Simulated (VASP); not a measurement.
BN:

```xyz
4
Lattice="2.4913 0.0000 0.0000 -1.2457 2.1576 0.0000 0.0000 0.0000 4.0011" Properties=species:S:1:pos:R:3 pbc="T T T"
B     0.0000    0.0000    0.0000
B     0.0000    0.0000    2.0005
N     0.0000    1.4384    1.0003
N     1.2457    0.7192    3.0008
```

Program: VASP 6.6.1. Alike in all runs: task single point; potentials or basis VASP PAW PBE potentials, release 64 (B, N); no spin polarisation; cell as given; smearing gaussian 0.01 eV.

Question: Order these runs on this cell by their band gap on the k mesh, lowest first.
A. level r2SCAN; k mesh 9 × 9 × 4; cutoff (eV) 660
B. level HSE06; k mesh 6 × 6 × 4; cutoff (eV) 520; grid for exact exchange (PRECFOCK) Normal; screening parameter 0.2079 1/Å
C. level PBE; k mesh 12 × 12 × 6; cutoff (eV) 600

Answer: C (1.58 eV), A (1.85 eV), B (2.60 eV).

Caveats: some runs use coarse meshes.

A k mesh can miss the band edges, odd and even meshes differently.

Wall times with 4 atoms in the input: PBE single point, 9.4 s; r2SCAN single point, 34 s; HSE06 single point, 5.7 min. They ran on one MPI rank of Intel Xeon 6975P-C (Granite Rapids). This isn't a like-for-like benchmark. The hosts were shared with other jobs, which can slow a run.
